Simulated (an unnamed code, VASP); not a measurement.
## One calculation of TiNiH2, two programs

The input INCAR:

```
SYSTEM = TiNiH2
PREC = Accurate ; ENCUT = 600
EDIFF = 1E-6 ; ISMEAR = 0
SIGMA = 0.236 ; LREAL = .False.
LASPH = .True. ; NELM = 120
ALGO = Normal ; ISIF = 2
LWAVE = .False. ; LCHARG = .True.
GGA = PE ; LELF = .True.
LVHAR = .True. ; NBANDS = 34
GGA_COMPAT = .False.
```

The input KPOINTS:

```
regular mesh
0
Gamma
  4 4 6
  0 0 0
```

POSCAR

```
TiNiH2
1.0
    4.7307550000      0.0000000000      0.0000000000
   -0.5792760000      4.6840200000      0.0000000000
    0.0000000000      0.0000000000      2.8487020000
H Ti Ni
4 2 2
Direct
    0.0000000000      0.0000000000      0.0000000000
    0.5000000000      0.0000000000      0.0000000000
    0.0000000000      0.5000000000      0.5000000000
    0.5000000000      0.5000000000      0.0000000000
    0.2740000000      0.2310000000      0.5000000000
    0.7260000000      0.7690000000      0.5000000000
    0.2000000000      0.7360000000      0.0000000000
    0.8000000000      0.2640000000      0.0000000000
```

Input for the unnamed code:

```yaml
crystal:
  lattice:
    - [4.730755, 0.0, 0.0]
    - [-0.579276, 4.68402, 0.0]
    - [0.0, 0.0, 2.848702]
  atoms:
    - { symbol: H, position: [0.0, 0.0, 0.0] }
    - { symbol: Ti, position: [0.274, 0.231, 0.5] }
    - { symbol: Ti, position: [0.726, 0.769, 0.5] }
    - { symbol: H, position: [0.5, 0.0, 0.0] }
    - { symbol: H, position: [0.0, 0.5, 0.5] }
    - { symbol: H, position: [0.5, 0.5, 0.0] }
    - { symbol: Ni, position: [0.2, 0.736, 0.0] }
    - { symbol: Ni, position: [0.8, 0.264, 0.0] }
  symmetry: { tolerance: 0.0003 }
kpoints:
  mp_grid: { grid: [4, 4, 6], shift: [0, 0, 0] }
magnetization:
  spin_polarized: false
scf:
  occupations: { method: gaussian, width: 0.236 }
hamiltonian:
  pseudopotentials: { kind: paw }
  xc: pbe
basis:
  ecutwfc: 420
output:
  forces: true
  stress: true
  eigenvalues: true
```

Alike in both runs: task single point; functional PBE; k mesh 4 × 4 × 6; occupations gaussian, width 0.236 eV; no spin polarisation.

|  | VASP | unnamed code |
| --- | --- | --- |
| version | VASP 6.6.1 | unnamed code |
| potentials or method | VASP PAW PBE potentials, release 64 (H, Ti_sv, Ni), cutoff 600 eV | PAW plane waves |
| valence electrons in the cell | 48 | 64 |

|  | VASP | unnamed code | unnamed code less VASP |
| --- | --- | --- | --- |
| gap on the k mesh at the Fermi level (eV) | none | none | - |
| pressure (GPa) | -2.7 | -2.7 | -0.04 |
| rms of the force components (eV/Å) | 0.386 | 0.386 | -0.0006 |

A gap of «none» marks a metal or a gap that the smearing closes. VASP's potentials hold 48 valence electrons a cell and the unnamed code's 64, so a difference there can come from the potentials and not from the codes.

The k mesh is coarse, so the values compare programs but aren't converged.

Run times:

- unnamed code: 6.8 s of wall time on 1 thread of an Arm Neoverse V1, started by `dft run input.yaml --threads 1 --pin off --max-ram 2560MiB --backend cpu --events-out ev --progress --plain --runs-dir out`.

Each time is that of a single run on a shared host, so it is rough. A run may also have computed things that aren't shown. The unnamed code was a development build. These times show the scale of the cost.
